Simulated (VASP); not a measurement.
# BF (Amm2) in VASP: notebook

BF is run at these levels: PBE; tasks: single point, relaxation of cell and atoms.

All numbers are computed with VASP 6.6.1; they aren't measurements. Logs are shortened: lines on timing, memory, paths and dates and some standing lists are left out, and cuts for length are marked.

## Step 1: The cell of the first run

The structure is orthorhombic, space group Amm2 (No. 38). The conventional cell has a = 3.136 Å, b = 7.100 Å, c = 9.021 Å, α = 90.00°, β = 90.00°, γ = 90.00°. B (site symmetry m) has 1 F at 1.52 Å and 2 B at 1.73 Å within 2.0 Å. B (site symmetry m) has 2 F at 1.42 to 1.61 Å and 2 B at 1.73 Å within 1.9 Å. Within 1.9 Å of F (site symmetry m) lie 1 B at 1.42 Å. Within 2.0 Å of F (site symmetry mm2) lie 2 B at 1.52 Å. Within 2.1 Å of F (site symmetry mm2) lie 2 B at 1.61 Å.

The cell was generated, and may not be a known phase.

## Step 2: Single point, PBE

Contents of INCAR:

```
ALGO = Normal
EDIFF = 1E-6
ENCUT = 520
GGA = PE
ISIF = 2
ISMEAR = 0
LASPH = True
LCHARG = False
LREAL = False
LWAVE = False
NBANDS = 30
NELM = 80
PREC = Accurate
SIGMA = 0.02
```

Contents of KPOINTS:

```
k-points
0
Gamma
  10 6 6
```

Contents of POSCAR:

```
BF
1.0
    3.1357434435      0.0000000000      0.0000000000
    0.0000000000      3.5498797752      4.5102739464
    0.0000000000     -3.5498797752      4.5102739464
B F
4 4
Direct
    0.5000000000      0.7688005600      0.3636457758
    0.5000000000      0.3636457758      0.7688005600
    0.0000000000      0.8983737244      0.3296054378
    0.0000000000      0.3296054378      0.8983737244
    0.0000000000      0.4836292566      0.0601461504
    0.0000000000      0.0601461504      0.4836292566
    0.5000000000      0.5107944947      0.5107944947
    0.0000000000      0.0571413302      0.0571413302
```

Potentials or basis: VASP PAW PBE potentials, release 64 (B, F).

On the command line:

```sh
> cat potpaw_PBE.64/B/POTCAR potpaw_PBE.64/F/POTCAR > POTCAR
> mpirun -np 1 vasp_std > vasp.out
```

OUTCAR:

```text
EDIFF = 1E-6
   ENCUT = 520
   GGA = PE
   ISIF = 2
   ISMEAR = 0
   LASPH = True
   LREAL = False
   NELM = 80
   PREC = Accurate

 ion  position               nearest neighbor table
   1  0.500  0.769  0.364-   7 1.52   3 1.73   3 1.73
   2  0.500  0.364  0.769-   7 1.52   4 1.73   4 1.73
   3  0.000  0.898  0.330-   6 1.42   8 1.61   1 1.73   1 1.73
   4  0.000  0.330  0.898-   5 1.42   8 1.61   2 1.73   2 1.73
   5  0.000  0.484  0.060-   4 1.42
   6  0.000  0.060  0.484-   3 1.42
   7  0.500  0.511  0.511-   1 1.52   2 1.52
   8  0.000  0.057  0.057-   3 1.61   4 1.61

  LATTYP: Found a base centered orthorhombic cell.
 ALAT       =     7.0997595504
 B/A-ratio  =     1.2705427316
 C/A-ratio  =     0.4416689638

  Lattice vectors:

 A1 = (   0.0000000000,   3.5498797752,  -4.5102739464)
 A2 = (   0.0000000000,   3.5498797752,   4.5102739464)
 A3 = (   3.1357434435,   0.0000000000,   0.0000000000)

Analysis of symmetry for initial positions (statically):
=====================================================================
 Subroutine PRICEL returns:
 Original cell was already a primitive cell.

 Routine SETGRP: Setting up the symmetry group for a
 base centered orthorhombic supercell.

 Subroutine GETGRP returns: Found  4 space group operations
 (whereof  4 operations were pure point group operations)
 out of a pool of  8 trial point group operations.

The static configuration has the point symmetry C_2v.

Analysis of symmetry for dynamics (positions and initial velocities):
=====================================================================
 Subroutine PRICEL returns:
 Original cell was already a primitive cell.

 Routine SETGRP: Setting up the symmetry group for a
 base centered orthorhombic supercell.

 Subroutine GETGRP returns: Found  4 space group operations
 (whereof  4 operations were pure point group operations)
 out of a pool of  8 trial point group operations.

The dynamic configuration has the point symmetry C_2v.

 Subroutine INISYM returns: Found  4 space group operations
 (whereof  4 operations are pure point group operations),
 and found     1 'primitive' translations

----------------------------------------------------------------------------------------

                                     Primitive cell

  volume of cell :     100.4123

  direct lattice vectors                    reciprocal lattice vectors
     3.135743444  0.000000000  0.000000000     0.318903641  0.000000000  0.000000000
     0.000000000  3.549879775  4.510273946     0.000000000  0.140849840  0.110858011
     0.000000000 -3.549879775  4.510273946     0.000000000 -0.140849840  0.110858011

  length of vectors
     3.135743444  5.739705349  5.739705349     0.318903641  0.179243344  0.179243344

  position of ions in fractional coordinates (direct lattice)
     0.500000000  0.768800560  0.363645776
     0.500000000  0.363645776  0.768800560
     0.000000000  0.898373724  0.329605438
     0.000000000  0.329605438  0.898373724
     0.000000000  0.483629257  0.060146150
     0.000000000  0.060146150  0.483629257
     0.500000000  0.510794495  0.510794495
     0.000000000  0.057141330  0.057141330

  ion indices of the primitive-cell ions
   primitive index   ion index
                 1           1
                 2           2
                 3           3
                 4           4
                 5           5
                 6           6
                 7           7
                 8           8

----------------------------------------------------------------------------------------

 KPOINTS: k-points

Automatic generation of k-mesh.
 Grid dimensions read from file:
 generate k-points for:   10    6    6

 Generating k-lattice:

  Cartesian coordinates                     Fractional coordinates (reciprocal lattice)
     0.031890364  0.000000000  0.000000000     0.100000000  0.000000000  0.000000000
     0.000000000  0.023474973  0.018476335     0.000000000  0.166666667  0.000000000
     0.000000000 -0.023474973  0.018476335     0.000000000  0.000000000  0.166666667

  Length of vectors
     0.031890364  0.029873891  0.029873891

  Shift w.r.t. Gamma in fractional coordinates (k-lattice)
     0.000000000  0.000000000  0.000000000

 Subroutine IBZKPT returns following result:
 ===========================================

 Found     78 irreducible k-points:

 Following reciprocal coordinates:
            Coordinates               Weight
  0.000000  0.000000  0.000000      1.000000
  0.100000  0.000000  0.000000      2.000000
  0.200000  0.000000  0.000000      2.000000
  0.300000  0.000000  0.000000      2.000000
  0.400000  0.000000  0.000000      2.000000
  0.500000  0.000000  0.000000      1.000000
[... 16 lines left out ...]
  0.400000  0.500000 -0.000000      4.000000
  0.500000  0.500000 -0.000000      2.000000
 [... further k-points ...]
   k-points           NKPTS =     78   k-points in BZ     NKDIM =     78   number of bands    NBANDS=     30
   number of dos      NEDOS =    301   number of ions     NIONS =      8
   total plane-waves  NPLWV =  55296
   dimension x,y,z NGX =    24 NGY =   48 NGZ =   48
   dimension x,y,z NGXF=    48 NGYF=   96 NGZF=   96
   ions per type =               4   4
   NGX,Y,Z   is equivalent  to a cutoff of  12.72, 13.90, 13.90 a.u.
   NGXF,Y,Z  is equivalent  to a cutoff of  25.45, 27.81, 27.81 a.u.
 SYSTEM =  unknown system
   PREC   = accura    normal or accurate (medium, high low for compatibility)
   ISTART =      0    job   : 0-new  1-cont  2-samecut
   ICHARG =      2    charge: 1-file 2-atom 10-const
   ISPIN  =      1    spin polarized calculation?
   LNONCOLLINEAR =      F non collinear calculations
   LSORBIT =      F    spin-orbit coupling
   LASPH  =      T    aspherical Exc in radial PAW
   ENCUT  =  520.0 eV  38.22 Ry    6.18 a.u.   5.83 10.67 10.67*2*pi/ulx,y,z
   NELM   =     80;   NELMIN=  2; NELMDL= -5     # of ELM steps
   EDIFF  = 0.1E-05   stopping-criterion for ELM
   LREAL  =      F    real-space projection
   EDIFFG = 0.1E-04   stopping-criterion for IOM
   NSW    =      0    number of steps for IOM
   IBRION =     -1    ionic relax: 0-MD 1-quasi-New 2-CG
   NFREE  =      0    steps in history (QN), initial steepest desc. (CG)
   ISIF   =      2    stress and relaxation
   ISYM   =      2    0-nonsym 1-usesym 2-fastsym
   POTIM  = 0.5000    time-step for ionic-motion
   TEBEG  =    0.0;   TEEND  =   0.0 temperature during run
   PSTRESS=    0.0 pullay stress
   NELECT =      40.0000    total number of electrons
   NUPDOWN=      -1.0000    fix difference up-down
   EMIN   =  10.00;   EMAX   =-10.00  energy-range for DOS
   EFERMI =   0.00;   METHOD = LEGACY
   ISMEAR =     0;   SIGMA  =   0.02  broadening in eV -4-tet -1-fermi 0-gaus
   EFERMI_NEDOS =   21; number of points for ismear=-14 and -15
   IALGO  =     38    algorithm
   IMIX   =      4    mixing-type and parameters
     AMIX     =   0.40;   BMIX     =  1.00
     AMIX_MAG =   1.60;   BMIX_MAG =  1.00
  volume/ion in A,a.u.               =      12.55        84.70
  Fermi-wavevector in a.u.,A,eV,Ry     =   1.204571  2.276309 19.741941  1.450992
  Thomas-Fermi vector in A             =   2.340292
   LORBIT       =      0    0 simple, 1 ext, 2 COOP (PROOUT), +10 PAW based schemes
   GGA     = PE    functional components
   LHFCALC =     F    Hartree Fock is set to
   AEXX    =    0.0000 exact exchange contribution
   IVDW    =     0    specifies the selected vdW correction
   LEPSILON=     F    determine dielectric tensor
   LRPA    =     F    only Hartree local field effects (RPA)
 non-spin polarized calculation
 Gauss-broadening in eV      SIGMA  =   0.02
  energy-cutoff  :      520.00
  volume of cell :      100.41
 maximum number of plane-waves:      2732
 NGX is ok and might be reduce to    24

 number of electron      39.9999990 magnetization

 Free energy of the ion-electron system (eV)
  ---------------------------------------------------
  ext. energy  EPLUGINS =         0.00000000
  ---------------------------------------------------
  free energy    TOTEN  =       -43.06649742 eV

  energy without entropy =      -43.06649742  energy(sigma->0) =      -43.06649742

 E-fermi :   1.1998     XC(G=0):  -8.4319

 val. band max:        1.0551921935   @ k =   0.0000   0.0000   0.0000
 cond. band min:       1.6946379291   @ k =   0.0000  -0.3333   0.3333
 fundamental gap:      0.6394457355
 Fermi energy:         1.1997652754

 k-point     1 :       0.0000    0.0000    0.0000
  band No.  band energies     occupation
      1     -26.6160      2.00000
      2     -24.5105      2.00000
      3     -23.5881      2.00000
      4     -23.4844      2.00000
      5     -11.4651      2.00000
      6      -9.3715      2.00000
[... 22 lines left out ...]
     29      11.5378      0.00000
     30      13.1824      0.00000

 k-point     2 :       0.1000    0.0000    0.0000
  band No.  band energies     occupation
      1     -26.6085      2.00000
      2     -24.5011      2.00000
      3     -23.5794      2.00000
      4     -23.4772      2.00000
      5     -11.4219      2.00000
      6      -9.3478      2.00000
[... 22 lines left out ...]
     29      11.1804      0.00000
     30      12.7862      0.00000

 k-point     3 :       0.2000    0.0000    0.0000
  band No.  band energies     occupation
      1     -26.5892      2.00000
      2     -24.4764      2.00000
      3     -23.5571      2.00000
      4     -23.4584      2.00000
      5     -11.3040      2.00000
      6      -9.2833      2.00000
[... 682 lines left out ...]
     29      10.5698      0.00000
     30      11.7111      0.00000

 k-point    24 :       0.5000    0.5000   -0.0000
  band No.  band energies     occupation
      1     -26.5380      2.00000
      2     -24.4021      2.00000
      3     -23.5025      2.00000
      4     -23.4157      2.00000
      5     -10.9745      2.00000
      6      -9.1342      2.00000
[... 22 lines left out ...]
     29      10.8263      0.00000
     30      11.8031      0.00000

 [... further k-points ...]

------------------------ aborting loop because EDIFF is reached ----------------------------------------

  FORCE on cell =-STRESS in cart. coord.  units (eV):
  Direction    XX          YY          ZZ          XY          YZ          ZX
  --------------------------------------------------------------------------------------
  -------------------------------------------------------------------------------------
  Total       -0.2277255      0.1051817      0.3372386      0.0000000      0.0000000      0.0000000
  in kB       -3.6335839      1.6782769      5.3809723      0.0000000      0.0000000      0.0000000
  external PRESSURE =       1.1418885 kB  Pullay stress =       0.0000000 kB

 VOLUME and BASIS-vectors are now :
 -----------------------------------------------------------------------------
  energy-cutoff  :      520.00
  volume of cell :      100.41
      direct lattice vectors                 reciprocal lattice vectors
     3.135743444  0.000000000  0.000000000     0.318903641  0.000000000  0.000000000
     0.000000000  3.549879775  4.510273946     0.000000000  0.140849840  0.110858011
     0.000000000 -3.549879775  4.510273946     0.000000000 -0.140849840  0.110858011

 POSITION                                       TOTAL-FORCE (eV/Angst)
 -----------------------------------------------------------------------------------
      1.56787      1.43825      5.10764         0.000000      0.054669     -0.005306
      1.56787     -1.43825      5.10764         0.000000     -0.054669     -0.005306
      0.00000      2.01906      5.53852         0.000000     -0.045788     -0.179412
      0.00000     -2.01906      5.53852         0.000000      0.045788     -0.179412
      0.00000      1.50331      2.45258         0.000000     -0.002071      0.193851
      0.00000     -1.50331      2.45258         0.000000      0.002071      0.193851
      1.56787      0.00000      4.60765         0.000000      0.000000     -0.008474
      0.00000      0.00000      0.51545         0.000000      0.000000     -0.009792
 -----------------------------------------------------------------------------------
    total drift:                                0.000000      0.000000      0.000953

  FREE ENERGIE OF THE ION-ELECTRON SYSTEM (eV)
  ---------------------------------------------------
  free  energy   TOTEN  =       -43.0664974244 eV

  energy  without entropy=      -43.0664974244  energy(sigma->0) =      -43.06649742
```

Wall time 1.9 min (1 thread of Intel Xeon Platinum 8488C (Sapphire Rapids), shared host); peak memory 0.32 GiB.

What came out:

| Property | Result |
| --- | --- |
| Free energy | -43.0665 eV |
| Pressure | 0.1 GPa |
| Largest force | 0.194 eV/Å |
| Band gap on the k mesh | 0.64 eV (least direct gap 0.74 eV) |

Forces on the atoms (eV/Å):
```
B    0.000  0.055 -0.005
B    0.000 -0.055 -0.005
B    0.000 -0.046 -0.179
B    0.000  0.046 -0.179
F    0.000 -0.002  0.194
F    0.000  0.002  0.194
F    0.000  0.000 -0.008
F    0.000  0.000 -0.010
```

A k mesh can miss the band edges.

## Step 3: Relaxation of cell and atoms, PBE

Contents of INCAR:

```
PREC = Accurate ; ENCUT = 600
EDIFF = 1E-7 ; ISMEAR = 0
SIGMA = 0.2 ; LREAL = F
LASPH = T ; NELM = 120
ALGO = Normal ; ISIF = 3
LWAVE = F ; LCHARG = F
GGA = PE ; IBRION = 2
NSW = 36 ; EDIFFG = -0.08
GGA_COMPAT = F ; NELMIN = 4
```

Contents of KPOINTS:

```
Automatic mesh
0
Gamma
  5 9 9
```

Contents of POSCAR:

```
BF
1.0
    4.4166997700      0.0000000000      0.0000000000
    0.0000000000      1.6708827400      1.4772085500
    0.0000000000     -1.6708827400      1.4772085500
B F
1 1
Direct
    0.0000000000      0.7455953400      0.7455953400
    0.5000000000      0.5675726500      0.5675726500
```

Potentials or basis: VASP PAW PBE potentials, release 64 (B, F).

On the command line:

```sh
> cat potpaw_PBE.64/B/POTCAR potpaw_PBE.64/F/POTCAR > POTCAR
> mpirun -np 1 vasp_std > vasp.out
```

Wall time 2.1 min (1 thread of Intel Xeon 8481C, shared host); peak memory 0.15 GiB.

It converged, with:

```yaml
Free_energy: -9.0310 eV
Relaxed_volume: 6.99 Å³/atom
Relaxed_cell: a = 3.204 Å, b = 2.241 Å, c = 2.241 Å, α = 119.76°, β = 90.00°, γ = 90.00°
Space_group_after_relaxing_to_0.1_Å: P6/mmm (No. 191)
Pressure_after_relaxing: 0.6 GPa
Largest_force_after_relaxing: 0.062 eV/Å
Band_gap_on_the_k_mesh: zero (bands 5 and 6 overlap by 2.19 eV)
```

Forces on the atoms (eV/Å):
```
B    0.000  0.000 -0.062
F    0.000  0.000  0.062
```

Stress tensor (GPa, compression positive):
```
0.65 0.00 0.00
0.00 0.50 0.00
0.00 0.00 0.52
```

Final structure:
```
B F
1.0
     3.20403    0.00000    0.00000
     0.00000    1.93865    1.12462
     0.00000   -1.93865    1.12462
B F
1 1
Direct
  0.00000 0.66060 0.66060
  0.50000 0.65257 0.65257
```

Levels at points of the mesh, in eV from the Fermi level:
```csv
k point,band 1,band 2,band 3,band 4,band 5,band 6,band 7,band 8,band 9
"(0.00, 0.00, 0.00)",-26.89,-11.16,-8.19,-3.04,-3.01,10.45,11.98,12.06,16.94
```

Caveat: the volume moved by over 15 % at a fixed basis, so the end points are rough; the relaxation stopped at a loose force limit of 0.08 eV/Å, so its end isn't a converged minimum.

The gap in the log of VASP goes by the Fermi energy; the results here count the filled bands.